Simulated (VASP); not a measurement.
## Fe: single point with LDA

Crystal: Fe.

```
Fe
1.0
     2.12072    0.00000    0.00000
     0.00000    2.12072    0.00000
     0.00000    0.00000    2.12072
Fe
1
Cartesian
  0.0000 0.0000 0.0000
```

This cell differs from its parent crystal: volume scaled by 0.88.

```json
{"Program": "VASP 6.6.1", "Task": "single point", "Functional": "LDA", "Potentials or basis": "VASP PAW LDA potentials, release 64 (Fe)", "Cutoff": "520 eV", "k mesh": "16 × 16 × 16", "Occupations": "fermi-dirac, width 0.1 eV", "Spin": "no spin polarisation"}
```

```json
{"Pressure": "41.3 GPa", "Band gap on the k mesh": "zero (band 4 reaches 10.87 eV, above the bottom of band 5 at 7.07 eV)"}
```

Levels at points of the mesh, in eV from the Fermi level:
| k point | band 2 | band 3 | band 4 | band 5 | band 6 | band 7 |
| --- | --- | --- | --- | --- | --- | --- |
| (0.00, 0.00, 0.00) | -5.02 | -5.02 | 1.30 | 1.30 | 1.30 | 23.38 |
| (0.50, 0.00, 0.00) | -4.16 | -1.53 | -0.88 | -0.88 | 1.49 | 7.43 |
| (0.50, 0.50, 0.00) | -3.25 | -0.41 | -0.41 | 2.76 | 6.81 | 6.81 |
| (0.50, 0.50, 0.50) | -4.71 | -4.71 | 2.88 | 2.88 | 13.30 | 16.30 |

It took 11 s on 1 thread of Intel Xeon 6975P-C (shared host), peak memory 0.12 GiB.

Caveat: the run has no spin polarisation. Spin polarisation is off, so any magnetic state and its effect on volume and gap are missing.
